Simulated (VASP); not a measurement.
Si36BMo18 (a cell with a defect), 55 atoms in the cell. The cell holds a defect, 55 atoms: a = 9.651 Å, b = 9.651 Å, c = 9.093 Å, α = 110.72°, β = 110.72°, γ = 90.00°. 

```yaml
Program: VASP 6.6.1
Task: single point
Functional: PBE
Potentials_or_basis: VASP PAW PBE potentials, release 64 (Si, Mo_sv, B)
Cutoff: 520 eV
k_mesh: 2 × 2 × 2
Occupations: methfessel-paxton, width 0.1 eV
Spin: no spin polarisation
Dipole_correction: no
Further_INCAR_settings: LREAL = Auto; ALGO = Normal; EDIFF = 1e-07; NBANDS = 232
```

Potentials or basis: VASP PAW PBE potentials, release 64 (Si, Mo_sv, B).

Command:

```sh
$ cat potpaw_PBE.64/Si/POTCAR potpaw_PBE.64/Mo_sv/POTCAR potpaw_PBE.64/B/POTCAR > POTCAR
$ mpirun -np 1 vasp_std > vasp.out
```

Hardware: 1 × NVIDIA H100 80GB with 1 thread of AMD EPYC 7R13 Processor (Zen 3), on a shared host.

Question: Estimate the wall time of this run.

Answer: It took 5.3 min on 1 × NVIDIA H100 80GB with 1 thread of AMD EPYC 7R13 Processor (Zen 3), on a shared host, peak memory 2.2 GiB. Counts: scf iterations 21, k points 8.
